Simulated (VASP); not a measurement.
# Ho2Sb2N in VASP: a series of runs

The runs below take Ho2Sb2N through single point, relaxation of cell and atoms, with PBE.

All numbers are computed with VASP 6.6.1; they aren't measurements. Logs are shortened: lines on timing, memory, paths and dates and some standing lists are left out, and cuts for length are marked.

### Step 1. The cell of the first run

Symmetry: P4/mmm, No. 123, tetragonal system. Conventional cell: a = 5.764 Å, b = 5.764 Å, c = 4.146 Å, α = 90.00°, β = 90.00°, γ = 90.00°. Within 3.8 Å of Ho (site symmetry mmm) lie 6 Sb at 2.88 to 3.55 Å and 4 N at 3.55 Å. Within 2.7 Å of Sb (site symmetry 4/mmm) lie 2 N at 2.07 Å. Within 4.7 Å of Sb (site symmetry 4/mmm) lie 8 Ho at 3.55 Å and 4 N at 4.08 Å and 10 Sb at 4.15 to 4.57 Å. Within 2.7 Å of N (site symmetry 4/mmm) lie 2 Sb at 2.07 Å.

The cell was generated, and may not be a known phase.

### Step 2. Single point, PBE

Input file INCAR:

```
SYSTEM = Ho2Sb2N
PREC = Accurate ; ENCUT = 600
EDIFF = 1E-6 ; ISMEAR = 0
SIGMA = 0.2 ; LREAL = .False.
LASPH = .True. ; NELM = 200
ALGO = Normal ; ISIF = 2
LWAVE = .False. ; LCHARG = .False.
GGA = PE ; NBANDS = 24
GGA_COMPAT = .False. ; LMAXMIX = 6
```

Input file KPOINTS:

```
Automatic mesh
0
Gamma
  3 3 3
  0 0 0
```

Input file POSCAR:

```
Ho2Sb2N
1.0
    5.7637199532      0.0000000000      0.0000000000
    0.0000000000      5.7637199532      0.0000000000
    0.0000000000      0.0000000000      4.1464745466
Ho Sb N
2 2 1
Direct
    0.0000000000      0.5000000000      0.0000000000
    0.5000000000      0.0000000000      0.0000000000
    0.5000000000      0.5000000000      0.0000000000
    0.0000000000      0.0000000000      0.5000000000
    0.5000000000      0.5000000000      0.5000000000
```

Potentials or basis: VASP PAW PBE potentials, release 64 (Ho_3, Sb, N), 4f in core.

Run with:

```console
$ cat potpaw_PBE.64/Ho_3/POTCAR potpaw_PBE.64/Sb/POTCAR potpaw_PBE.64/N/POTCAR > POTCAR
$ mpirun -np 1 vasp_std > vasp.out
```

OUTCAR:

```text
SYSTEM = Ho2Sb2N
   PREC = Accurate
   ENCUT = 600
   EDIFF = 1E-6
   ISMEAR = 0
   LREAL = .False.
   LASPH = .True.
   NELM = 200
   ISIF = 2
   GGA = PE

 ion  position               nearest neighbor table
   1  0.000  0.500  0.000-   3 2.88   3 2.88   4 3.55   4 3.55   4 3.55   4 3.55
   2  0.500  0.000  0.000-   3 2.88   3 2.88   4 3.55   4 3.55   4 3.55   4 3.55
   3  0.500  0.500  0.000-   5 2.07   5 2.07   1 2.88   2 2.88   2 2.88   1 2.88
   4  0.000  0.000  0.500-   1 3.55   2 3.55   1 3.55   2 3.55   1 3.55   1 3.55   2 3.55   2 3.55

   5  0.500  0.500  0.500-   3 2.07   3 2.07

  LATTYP: Found a simple tetragonal cell.
 ALAT       =     5.7637199532
 C/A-ratio  =     0.7194094405

  Lattice vectors:

 A1 = (   5.7637199532,   0.0000000000,   0.0000000000)
 A2 = (   0.0000000000,   5.7637199532,   0.0000000000)
 A3 = (   0.0000000000,   0.0000000000,   4.1464745466)

Analysis of symmetry for initial positions (statically):
=====================================================================
 Subroutine PRICEL returns:
 Original cell was already a primitive cell.

 Routine SETGRP: Setting up the symmetry group for a
 simple tetragonal supercell.

 Subroutine GETGRP returns: Found 16 space group operations
 (whereof 16 operations were pure point group operations)
 out of a pool of 16 trial point group operations.

The static configuration has the point symmetry D_4h.

Analysis of symmetry for dynamics (positions and initial velocities):
=====================================================================
 Subroutine PRICEL returns:
 Original cell was already a primitive cell.

 Routine SETGRP: Setting up the symmetry group for a
 simple tetragonal supercell.

 Subroutine GETGRP returns: Found 16 space group operations
 (whereof 16 operations were pure point group operations)
 out of a pool of 16 trial point group operations.

The dynamic configuration has the point symmetry D_4h.

 Subroutine INISYM returns: Found 16 space group operations
 (whereof 16 operations are pure point group operations),
 and found     1 'primitive' translations

----------------------------------------------------------------------------------------

                                     Primitive cell

  volume of cell :     137.7478

  direct lattice vectors                    reciprocal lattice vectors
     5.763719953  0.000000000  0.000000000     0.173499061  0.000000000  0.000000000
     0.000000000  5.763719953  0.000000000     0.000000000  0.173499061  0.000000000
     0.000000000  0.000000000  4.146474547     0.000000000  0.000000000  0.241168730

  length of vectors
     5.763719953  5.763719953  4.146474547     0.173499061  0.173499061  0.241168730

  position of ions in fractional coordinates (direct lattice)
     0.000000000  0.500000000  0.000000000
     0.500000000  0.000000000  0.000000000
     0.500000000  0.500000000  0.000000000
     0.000000000  0.000000000  0.500000000
     0.500000000  0.500000000  0.500000000

  ion indices of the primitive-cell ions
   primitive index   ion index
                 1           1
                 2           2
                 3           3
                 4           4
                 5           5

----------------------------------------------------------------------------------------

 KPOINTS: Automatic mesh

Automatic generation of k-mesh.
 Grid dimensions read from file:
 generate k-points for:    3    3    3

 Generating k-lattice:

  Cartesian coordinates                     Fractional coordinates (reciprocal lattice)
     0.057833020  0.000000000  0.000000000     0.333333333  0.000000000  0.000000000
     0.000000000  0.057833020  0.000000000     0.000000000  0.333333333  0.000000000
     0.000000000  0.000000000  0.080389577     0.000000000  0.000000000  0.333333333

  Length of vectors
     0.057833020  0.057833020  0.080389577

  Shift w.r.t. Gamma in fractional coordinates (k-lattice)
     0.000000000  0.000000000  0.000000000

 Subroutine IBZKPT returns following result:
 ===========================================

 Found      6 irreducible k-points:

 Following reciprocal coordinates:
            Coordinates               Weight
  0.000000  0.000000  0.000000      1.000000
  0.333333  0.000000  0.000000      4.000000
  0.333333  0.333333  0.000000      4.000000
  0.000000  0.000000  0.333333      2.000000
  0.333333  0.000000  0.333333      8.000000
  0.333333  0.333333  0.333333      8.000000
   k-points           NKPTS =      6   k-points in BZ     NKDIM =      6   number of bands    NBANDS=     24
   number of dos      NEDOS =    301   number of ions     NIONS =      5
   total plane-waves  NPLWV =  82944
   dimension x,y,z NGX =    48 NGY =   48 NGZ =   36
   dimension x,y,z NGXF=    96 NGYF=   96 NGZF=   72
   ions per type =               2   2   1
   NGX,Y,Z   is equivalent  to a cutoff of  13.84, 13.84, 14.43 a.u.
   NGXF,Y,Z  is equivalent  to a cutoff of  27.69, 27.69, 28.87 a.u.
 SYSTEM =  Ho2Sb2N
   PREC   = accura    normal or accurate (medium, high low for compatibility)
   ISTART =      0    job   : 0-new  1-cont  2-samecut
   ICHARG =      2    charge: 1-file 2-atom 10-const
   ISPIN  =      1    spin polarized calculation?
   LNONCOLLINEAR =      F non collinear calculations
   LSORBIT =      F    spin-orbit coupling
   LASPH  =      T    aspherical Exc in radial PAW
   ENCUT  =  600.0 eV  44.10 Ry    6.64 a.u.  11.51 11.51  8.28*2*pi/ulx,y,z
   NELM   =    200;   NELMIN=  2; NELMDL= -5     # of ELM steps
   EDIFF  = 0.1E-05   stopping-criterion for ELM
   LREAL  =      F    real-space projection
   EDIFFG = 0.1E-04   stopping-criterion for IOM
   NSW    =      0    number of steps for IOM
   IBRION =     -1    ionic relax: 0-MD 1-quasi-New 2-CG
   NFREE  =      0    steps in history (QN), initial steepest desc. (CG)
   ISIF   =      2    stress and relaxation
   ISYM   =      2    0-nonsym 1-usesym 2-fastsym
   POTIM  = 0.5000    time-step for ionic-motion
   TEBEG  =    0.0;   TEEND  =   0.0 temperature during run
   PSTRESS=    0.0 pullay stress
   NELECT =      33.0000    total number of electrons
   NUPDOWN=      -1.0000    fix difference up-down
   EMIN   =  10.00;   EMAX   =-10.00  energy-range for DOS
   EFERMI =   0.00;   METHOD = LEGACY
   ISMEAR =     0;   SIGMA  =   0.20  broadening in eV -4-tet -1-fermi 0-gaus
   EFERMI_NEDOS =   21; number of points for ismear=-14 and -15
   IALGO  =     38    algorithm
   IMIX   =      4    mixing-type and parameters
     AMIX     =   0.40;   BMIX     =  1.00
     AMIX_MAG =   1.60;   BMIX_MAG =  1.00
  volume/ion in A,a.u.               =      27.55       185.91
  Fermi-wavevector in a.u.,A,eV,Ry     =   1.016759  1.921395 14.065679  1.033798
  Thomas-Fermi vector in A             =   2.150121
   LORBIT       =      0    0 simple, 1 ext, 2 COOP (PROOUT), +10 PAW based schemes
   GGA     = PE    functional components
   LHFCALC =     F    Hartree Fock is set to
   AEXX    =    0.0000 exact exchange contribution
   IVDW    =     0    specifies the selected vdW correction
   LEPSILON=     F    determine dielectric tensor
   LRPA    =     F    only Hartree local field effects (RPA)
 non-spin polarized calculation
 Gauss-broadening in eV      SIGMA  =   0.20
  energy-cutoff  :      600.00
  volume of cell :      137.75
 maximum number of plane-waves:      4617
 NGX is ok and might be reduce to    48
   NGX = 23   NGY = 23   NGZ = 17

 number of electron      33.0000000 magnetization

 Free energy of the ion-electron system (eV)
  ---------------------------------------------------
  ext. energy  EPLUGINS =         0.00000000
  ---------------------------------------------------
  free energy    TOTEN  =       -24.56295432 eV

  energy without entropy =      -24.46976454  energy(sigma->0) =      -24.51635943

 E-fermi :   4.2841     XC(G=0):  -9.5038

 val. band max:        4.2319807284   @ k =   0.3333   0.3333   0.0000
 cond. band min:       4.3282466096   @ k =   0.3333   0.3333   0.0000
 fundamental gap:      0.0962658812
 Fermi energy:         4.2841368921

 k-point     1 :       0.0000    0.0000    0.0000
  band No.  band energies     occupation
      1     -20.4586      2.00000
      2     -20.4586      2.00000
      3     -20.4466      2.00000
      4     -20.4333      2.00000
      5     -20.3770      2.00000
      6     -20.3770      2.00000
[... 16 lines left out ...]
     23       6.2699      0.00000
     24       6.6487      0.00000

 k-point     2 :       0.3333    0.0000    0.0000
  band No.  band energies     occupation
      1     -20.4438      2.00000
      2     -20.4429      2.00000
      3     -20.4423      2.00000
      4     -20.4363      2.00000
      5     -20.3936      2.00000
      6     -20.3930      2.00000
[... 16 lines left out ...]
     23       6.8616      0.00000
     24       6.9642      0.00000

 k-point     3 :       0.3333    0.3333    0.0000
  band No.  band energies     occupation
      1     -20.4714      2.00000
      2     -20.4488      2.00000
      3     -20.4409      2.00000
      4     -20.4376      2.00000
      5     -20.4048      2.00000
      6     -20.3476      2.00000
[... 16 lines left out ...]
     23       7.4574      0.00000
     24       7.7797      0.00000

 k-point     4 :       0.0000    0.0000    0.3333
  band No.  band energies     occupation
      1     -20.4916      2.00000
      2     -20.4747      2.00000
      3     -20.4534      2.00000
      4     -20.4534      2.00000
      5     -20.3732      2.00000
      6     -20.3732      2.00000
[... 16 lines left out ...]
     23       7.2094      0.00000
     24       8.0749      0.00000

 k-point     5 :       0.3333    0.0000    0.3333
  band No.  band energies     occupation
      1     -20.4870      2.00000
      2     -20.4785      2.00000
      3     -20.4387      2.00000
      4     -20.4373      2.00000
      5     -20.3890      2.00000
      6     -20.3889      2.00000
[... 16 lines left out ...]
     23       6.9663      0.00000
     24       7.9428      0.00000

 k-point     6 :       0.3333    0.3333    0.3333
  band No.  band energies     occupation
      1     -20.4844      2.00000
      2     -20.4802      2.00000
      3     -20.4653      2.00000
      4     -20.4428      2.00000
      5     -20.4009      2.00000
      6     -20.3441      2.00000
[... 16 lines left out ...]
     23       6.8961      0.00000
     24       7.3748      0.00000

------------------------ aborting loop because EDIFF is reached ----------------------------------------

  FORCE on cell =-STRESS in cart. coord.  units (eV):
  Direction    XX          YY          ZZ          XY          YZ          ZX
  --------------------------------------------------------------------------------------
  -------------------------------------------------------------------------------------
  Total       -0.1226063     -0.1226063      0.6457144      0.0000000      0.0000000      0.0000000
  in kB       -1.4260623     -1.4260623      7.5104561      0.0000000      0.0000000      0.0000000
  external PRESSURE =       1.5527772 kB  Pullay stress =       0.0000000 kB

 VOLUME and BASIS-vectors are now :
 -----------------------------------------------------------------------------
  energy-cutoff  :      600.00
  volume of cell :      137.75
      direct lattice vectors                 reciprocal lattice vectors
     5.763719953  0.000000000  0.000000000     0.173499061  0.000000000  0.000000000
     0.000000000  5.763719953  0.000000000     0.000000000  0.173499061  0.000000000
     0.000000000  0.000000000  4.146474547     0.000000000  0.000000000  0.241168730

 POSITION                                       TOTAL-FORCE (eV/Angst)
 -----------------------------------------------------------------------------------
      0.00000      2.88186      0.00000         0.000000      0.000000      0.000000
      2.88186      0.00000      0.00000         0.000000      0.000000      0.000000
      2.88186      2.88186      0.00000         0.000000      0.000000      0.000000
      0.00000      0.00000      2.07324         0.000000      0.000000      0.000000
      2.88186      2.88186      2.07324         0.000000      0.000000      0.000000
 -----------------------------------------------------------------------------------
    total drift:                                0.000000      0.000000      0.000000

  FREE ENERGIE OF THE ION-ELECTRON SYSTEM (eV)
  ---------------------------------------------------
  free  energy   TOTEN  =       -24.5629543158 eV

  energy  without entropy=      -24.4697645386  energy(sigma->0) =      -24.51635943
```

Wall time 39 s (1 thread of Intel Xeon Platinum 8488C (Sapphire Rapids), shared host); peak memory 0.27 GiB.

Results:

```yaml
Free_energy: -24.5630 eV
Pressure: 0.2 GPa
Band_gap_on_the_k_mesh: zero (an odd number of electrons rules out a gap without spin polarisation)
```

Caveat: the k points lie up to 0.51 Å⁻¹ apart, too coarse for converged energies and pressures of a metal; spin-orbit coupling is left out, which moves the levels of the heavy elements; the 4f electrons are frozen in the core, so they carry no moment and show no levels; the run has no spin polarisation.

(Continued in part 2 of 2.)

The gap in the log of VASP goes by the Fermi energy; the results here count the filled bands.